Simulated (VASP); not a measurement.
# Sn2TeAs2 (C2/m) in VASP: notebook, part 2 of 2

VASP 6.6.1. The steps go on from the part before.

## (3) Single point, PBE

This run uses another cell than the first one, of 27.21 Å³/atom.

The input, INCAR:

```
PREC = Accurate ; ENCUT = 500
EDIFF = 1E-6 ; ISMEAR = 0
SIGMA = 0.1 ; LREAL = F
LASPH = T ; NELM = 120
ALGO = Normal ; ISIF = 2
LWAVE = F ; LCHARG = F
GGA = PE ; NBANDS = 30
GGA_COMPAT = F
```

The input, KPOINTS:

```
Automatic mesh
0
Gamma
  4 4 2
```

The input, POSCAR:

```
Sn2TeAs2
1.0
    2.9380028987     -2.9070995314      0.0000000000
    2.9380028987      2.9070995314      0.0000000000
   -0.6538951029      0.0000000000      7.9646854265
Sn Te As
2 1 2
Direct
    0.7345610330      0.7345610330      0.8220970004
    0.2654389670      0.2654389670      0.1779029996
    0.0000000000      0.0000000000      0.5000000000
    0.2561445092      0.2561445092      0.8198565041
    0.7438554908      0.7438554908      0.1801434959
```

Potentials or basis: VASP PAW PBE potentials, release 64 (Sn_d, Te, As).

The run is started by

```sh
> cat potpaw_PBE.64/Sn_d/POTCAR potpaw_PBE.64/Te/POTCAR potpaw_PBE.64/As/POTCAR > POTCAR
> mpirun -np 1 vasp_std > vasp.out
```

OUTCAR:

```text
PREC = Accurate
   ENCUT = 500
   EDIFF = 1E-6
   ISMEAR = 0
   LREAL = F
   LASPH = T
   NELM = 120
   ISIF = 2
   GGA = PE

 ion  position               nearest neighbor table
   1  0.735  0.735  0.822-   4 2.81   5 2.86   4 2.91   4 2.91   4 3.07   3 3.12
   2  0.265  0.265  0.178-   5 2.81   4 2.86   5 2.91   5 2.91   5 3.07   3 3.12
   3  0.000  0.000  0.500-   4 2.86   5 2.86   1 3.12   2 3.12
   4  0.256  0.256  0.820-   1 2.81   2 2.86   3 2.86   1 2.91   1 2.91   1 3.07
   5  0.744  0.744  0.180-   2 2.81   1 2.86   3 2.86   2 2.91   2 2.91   2 3.07

  LATTYP: Found a base centered monoclinic cell.
 ALAT       =     5.8760057974
 B/A-ratio  =     0.9894815055
 C/A-ratio  =     1.3600195078
 COS(beta)  =    -0.0818240047

  Lattice vectors:

 A1 = (   2.9380028987,  -2.9070995314,   0.0000000000)
 A2 = (   2.9380028987,   2.9070995314,   0.0000000000)
 A3 = (  -0.6538951029,   0.0000000000,   7.9646854265)

Analysis of symmetry for initial positions (statically):
=====================================================================
 Subroutine PRICEL returns:
 Original cell was already a primitive cell.

 Routine SETGRP: Setting up the symmetry group for a
 base centered monoclinic supercell.

 Subroutine GETGRP returns: Found  4 space group operations
 (whereof  4 operations were pure point group operations)
 out of a pool of  4 trial point group operations.

The static configuration has the point symmetry C_2h.

Analysis of symmetry for dynamics (positions and initial velocities):
=====================================================================
 Subroutine PRICEL returns:
 Original cell was already a primitive cell.

 Routine SETGRP: Setting up the symmetry group for a
 base centered monoclinic supercell.

 Subroutine GETGRP returns: Found  4 space group operations
 (whereof  4 operations were pure point group operations)
 out of a pool of  4 trial point group operations.

The dynamic configuration has the point symmetry C_2h.

 Subroutine INISYM returns: Found  4 space group operations
 (whereof  4 operations are pure point group operations),
 and found     1 'primitive' translations

----------------------------------------------------------------------------------------

                                     Primitive cell

  volume of cell :     136.0538

  direct lattice vectors                    reciprocal lattice vectors
     2.938002899 -2.907099531  0.000000000     0.170183631 -0.171992735  0.013971957
     2.938002899  2.907099531  0.000000000     0.170183631  0.171992735  0.013971957
    -0.653895103  0.000000000  7.964685426     0.000000000  0.000000000  0.125554237

  length of vectors
     4.133169331  4.133169331  7.991482513     0.242361682  0.242361682  0.125554237

  position of ions in fractional coordinates (direct lattice)
     0.734561033  0.734561033  0.822097000
     0.265438967  0.265438967  0.177903000
     1.000000000  1.000000000  0.500000000
     0.256144509  0.256144509  0.819856504
     0.743855491  0.743855491  0.180143496

  ion indices of the primitive-cell ions
   primitive index   ion index
                 1           1
                 2           2
                 3           3
                 4           4
[... 32 lines left out ...]
  0.500000 -0.000000  0.000000      2.000000
  0.250000  0.250000  0.000000      2.000000
  0.500000  0.250000  0.000000      4.000000
 -0.250000  0.250000  0.000000      2.000000
  0.500000  0.500000  0.000000      1.000000
  0.000000  0.000000  0.500000      1.000000
  0.250000 -0.000000  0.500000      4.000000
  0.500000 -0.000000  0.500000      2.000000
  0.250000  0.250000  0.500000      2.000000
  0.500000  0.250000  0.500000      4.000000
 -0.250000  0.250000  0.500000      2.000000
  0.500000  0.500000  0.500000      1.000000
   k-points           NKPTS =     14   k-points in BZ     NKDIM =     14   number of bands    NBANDS=     30
   number of dos      NEDOS =    301   number of ions     NIONS =      5
   total plane-waves  NPLWV =  54000
   dimension x,y,z NGX =    30 NGY =   30 NGZ =   60
   dimension x,y,z NGXF=    60 NGYF=   60 NGZF=  120
   ions per type =               2   1   2
   NGX,Y,Z   is equivalent  to a cutoff of  12.07, 12.07, 12.48 a.u.
   NGXF,Y,Z  is equivalent  to a cutoff of  24.13, 24.13, 24.96 a.u.
 SYSTEM =  unknown system
   PREC   = accura    normal or accurate (medium, high low for compatibility)
   ISTART =      0    job   : 0-new  1-cont  2-samecut
   ICHARG =      2    charge: 1-file 2-atom 10-const
   ISPIN  =      1    spin polarized calculation?
   LNONCOLLINEAR =      F non collinear calculations
   LSORBIT =      F    spin-orbit coupling
   LASPH  =      T    aspherical Exc in radial PAW
   ENCUT  =  500.0 eV  36.75 Ry    6.06 a.u.   7.54  7.54 14.57*2*pi/ulx,y,z
   NELM   =    120;   NELMIN=  2; NELMDL= -5     # of ELM steps
   EDIFF  = 0.1E-05   stopping-criterion for ELM
   LREAL  =      F    real-space projection
   EDIFFG = 0.1E-04   stopping-criterion for IOM
   NSW    =      0    number of steps for IOM
   IBRION =     -1    ionic relax: 0-MD 1-quasi-New 2-CG
   NFREE  =      0    steps in history (QN), initial steepest desc. (CG)
   ISIF   =      2    stress and relaxation
   ISYM   =      2    0-nonsym 1-usesym 2-fastsym
   POTIM  = 0.5000    time-step for ionic-motion
   TEBEG  =    0.0;   TEEND  =   0.0 temperature during run
   PSTRESS=    0.0 pullay stress
   NELECT =      44.0000    total number of electrons
   NUPDOWN=      -1.0000    fix difference up-down
   EMIN   =  10.00;   EMAX   =-10.00  energy-range for DOS
   EFERMI =   0.00;   METHOD = LEGACY
   ISMEAR =     0;   SIGMA  =   0.10  broadening in eV -4-tet -1-fermi 0-gaus
   EFERMI_NEDOS =   21; number of points for ismear=-14 and -15
   IALGO  =     38    algorithm
   IMIX   =      4    mixing-type and parameters
     AMIX     =   0.40;   BMIX     =  1.00
     AMIX_MAG =   1.60;   BMIX_MAG =  1.00
  volume/ion in A,a.u.               =      27.21       183.63
  Fermi-wavevector in a.u.,A,eV,Ry     =   1.123713  2.123510 17.180503  1.262731
  Thomas-Fermi vector in A             =   2.260381
   LORBIT       =      0    0 simple, 1 ext, 2 COOP (PROOUT), +10 PAW based schemes
   GGA     = PE    functional components
   LHFCALC =     F    Hartree Fock is set to
   AEXX    =    0.0000 exact exchange contribution
   IVDW    =     0    specifies the selected vdW correction
   LEPSILON=     F    determine dielectric tensor
   LRPA    =     F    only Hartree local field effects (RPA)
 non-spin polarized calculation
 Gauss-broadening in eV      SIGMA  =   0.10
  energy-cutoff  :      500.00
  volume of cell :      136.05
 maximum number of plane-waves:      3468
   NGX = 15   NGY = 15   NGZ = 29

 number of electron      43.9999980 magnetization

 Free energy of the ion-electron system (eV)
  ---------------------------------------------------
  ext. energy  EPLUGINS =         0.00000000
  ---------------------------------------------------
  free energy    TOTEN  =       -20.09620658 eV

  energy without entropy =      -20.08337410  energy(sigma->0) =      -20.08979034

 E-fermi :   5.7439     XC(G=0):  -9.6784

 val. band max:        5.7242200649   @ k =   0.2500  -0.0000   0.0000
 cond. band min:       5.8509204712   @ k =   0.5000   0.5000   0.0000
 fundamental gap:      0.1267004063
 Fermi energy:         5.7438804556

 k-point     1 :       0.0000    0.0000    0.0000
  band No.  band energies     occupation
      1     -15.6402      2.00000
      2     -15.6195      2.00000
      3     -15.6106      2.00000
      4     -15.6041      2.00000
      5     -15.6013      2.00000
      6     -15.5985      2.00000
[... 451 lines left out ...]
     29      12.7377      0.00000
     30      13.3331      0.00000

------------------------ aborting loop because EDIFF is reached ----------------------------------------

  FORCE on cell =-STRESS in cart. coord.  units (eV):
  Direction    XX          YY          ZZ          XY          YZ          ZX
  --------------------------------------------------------------------------------------
  -------------------------------------------------------------------------------------
  Total        0.9061629     -0.0140108      0.0564935      0.0000000      0.0000000      0.0697558
  in kB       10.6710248     -0.1649923      0.6652709      0.0000000      0.0000000      0.8214484
  external PRESSURE =       3.7237678 kB  Pullay stress =       0.0000000 kB

 VOLUME and BASIS-vectors are now :
 -----------------------------------------------------------------------------
  energy-cutoff  :      500.00
  volume of cell :      136.05
      direct lattice vectors                 reciprocal lattice vectors
     2.938002899 -2.907099531  0.000000000     0.170183631 -0.171992735  0.013971957
     2.938002899  2.907099531  0.000000000     0.170183631  0.171992735  0.013971957
    -0.653895103  0.000000000  7.964685426     0.000000000  0.000000000  0.125554237

 POSITION                                       TOTAL-FORCE (eV/Angst)
 -----------------------------------------------------------------------------------
      3.77872      0.00000      6.54774        -0.044101      0.000000      0.057202
      1.44339      0.00000      1.41694         0.044101      0.000000     -0.057202
     -0.32695      0.00000      3.98234        -0.000000      0.000000     -0.000000
      0.96901      0.00000      6.52990         0.022225      0.000000     -0.045326
      4.25310      0.00000      1.43479        -0.022225      0.000000      0.045326
 -----------------------------------------------------------------------------------
    total drift:                                0.000000      0.000000      0.000000

  FREE ENERGIE OF THE ION-ELECTRON SYSTEM (eV)
  ---------------------------------------------------
  free  energy   TOTEN  =       -20.0962065758 eV

  energy  without entropy=      -20.0833741009  energy(sigma->0) =      -20.08979034
```

OSZICAR:

```text
N       E                     dE             d eps       ncg     rms          rms(c)
DAV:   1     0.378006176109E+03    0.37801E+03   -0.19905E+04   846   0.168E+03
DAV:   2     0.296653998258E+02   -0.34834E+03   -0.33746E+03   848   0.447E+02
DAV:   3    -0.178699419692E+02   -0.47535E+02   -0.45969E+02  1026   0.147E+02
DAV:   4    -0.202314588240E+02   -0.23615E+01   -0.23439E+01  1014   0.336E+01
DAV:   5    -0.203000903281E+02   -0.68632E-01   -0.68595E-01  1110   0.609E+00    0.696E+00
DAV:   6    -0.201003651502E+02    0.19973E+00   -0.38278E-01  1130   0.433E+00    0.416E+00
DAV:   7    -0.200987584479E+02    0.16067E-02   -0.20572E-01  1056   0.232E+00    0.146E+00
DAV:   8    -0.200963982344E+02    0.23602E-02   -0.16823E-02   976   0.940E-01    0.230E-01
DAV:   9    -0.200961058718E+02    0.29236E-03   -0.39276E-03  1046   0.367E-01    0.131E-01
DAV:  10    -0.200961882990E+02   -0.82427E-04   -0.31870E-04   950   0.113E-01    0.600E-02
DAV:  11    -0.200962006343E+02   -0.12335E-04   -0.40574E-05  1096   0.334E-02    0.227E-02
DAV:  12    -0.200962066151E+02   -0.59808E-05   -0.11269E-05   830   0.219E-02    0.511E-03
DAV:  13    -0.200962065758E+02    0.39323E-07   -0.71416E-07   636   0.656E-03
   1 F= -.20096207E+02 E0= -.20089790E+02  d E =-.128325E-01
```

It took 79 s on 1 thread of Intel Xeon 8481C, shared host; peak memory 0.24 GiB.

Results:

```
Free energy            : -20.0962 eV
Pressure               : 0.4 GPa
Largest force          : 0.072 eV/Å
Band gap on the k mesh : zero (bands 22 and 23 overlap by 1.86 eV)
```

Forces in eV/Å, atoms in the order of the input:
```
Sn  -0.044  0.000  0.057
Sn   0.044  0.000 -0.057
Te   0.000  0.000  0.000
As   0.022  0.000 -0.045
As  -0.022  0.000  0.045
```

Caveat: the k points lie up to 0.39 Å⁻¹ apart, too coarse for converged energies and pressures of a metal; spin-orbit coupling is left out, which moves the levels of the heavy elements.

The gap in the log of VASP goes by the Fermi energy; the results here count the filled bands.